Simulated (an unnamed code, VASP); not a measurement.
FeO: VASP beside the unnamed code

The input INCAR:

```
PREC     = Accurate       # precision mode
ENCUT    = 520            # plane-wave cutoff, eV
EDIFF    = 1E-6           # SCF threshold, eV
ISMEAR   = -1             # smearing method
SIGMA    = 0.05           # smearing width, eV
LREAL    = F              # projectors in reciprocal space
LASPH    = T              # aspherical terms in the spheres
NELM     = 150            # most SCF steps
ALGO     = Normal         # electronic algorithm
ISIF     = 2              # what is computed and relaxed
LWAVE    = F              # write WAVECAR
LCHARG   = F              # write CHGCAR
ISPIN    = 2              # spin polarisation
MAGMOM   = 3 0            # initial moments
LORBIT   = 11             # projections on sites
LMAXMIX  = 4              # l up to which the mixer works
GGA      = PE             # functional
NBANDS   = 18             # bands
LUSENCCL = F
```

The input KPOINTS:

```
regular mesh
0
Gamma
  10 10 10
```

File POSCAR:

```
FeO
1.0
    0.0000000000      2.3818830800      2.3818830800
    2.3818830800      0.0000000000      2.3818830800
    2.3818830800      2.3818830800      0.0000000000
Fe O
1 1
Direct
    0.0031210000     -0.0003960000      0.0018490000
    0.2407390000      0.2399140000      0.2702360000
```

File input.yaml:

```yaml
crystal:
  lattice:
    - [0.0, 2.38188308, 2.38188308]
    - [2.38188308, 0.0, 2.38188308]
    - [2.38188308, 2.38188308, 0.0]
  atoms:
    - { symbol: Fe, position: [0.003121, -0.000396, 0.001849], spin: 3.0 }
    - { symbol: O, position: [0.240739, 0.239914, 0.270236] }
hamiltonian:
  xc: pbe
  pseudopotentials: { kind: paw }
magnetization:
  spin_polarized: true
kpoints:
  mp_grid: { grid: [10, 10, 10] }
scf:
  occupations: { method: fermi_dirac, width: 0.05 }
output:
  forces: true
  stress: true
  eigenvalues: true
  write_density: true
  write_potential: true
  elf: true
  volumetric_format: npy
```

Change from the starting cell: atoms moved at random, drawn with an rms of 0.05 Å.

Alike in both runs: task single point; functional PBE; k mesh 10 × 10 × 10; occupations fermi-dirac, width 0.05 eV; collinear spin.

```csv
,VASP,unnamed code
version,VASP 6.6.1,unnamed code
potentials or method,"VASP PAW PBE potentials, release 64 (Fe, O)",unnamed-code PAW
plane-wave cutoff (eV),520,420
valence electrons in the cell,14,22
```

```tsv
	VASP	unnamed code	unnamed code less VASP
gap on the k mesh at the Fermi level (eV)	none	none	-
pressure (GPa)	-11.6	-11.8	-0.22
traceless stress, the component that is largest in VASP (GPa)	1.12	1.03	-0.088
rms of the force components (eV/Å)	0.097	0.088	-0.0088
net moment per atom (μB)	2.01	2.01	+0.003
size of the moment on the site where the two differ most (μB)	3.62	3.35	-0.271
```

Site moments also hang on the region over which each program counts them. Atom by atom the forces differ by 0.009 eV/Å (rms over components). A gap of «none» marks a metal or a gap that the smearing closes. VASP's potentials hold 14 valence electrons a cell and the unnamed code's 22, so a difference there can come from the potentials and not from the codes.

How long it took:

- unnamed code: 44 s of wall time on 1 thread of an Intel Xeon at 2.3 GHz, started by `dft run input.yaml --threads 1 --pin off --max-ram 3584MiB --backend cpu --events-out ev --progress --plain --runs-dir out`.

Each run was timed once on a shared host, so it is rough. A time includes anything else that the run computed. The unnamed code was a development build.
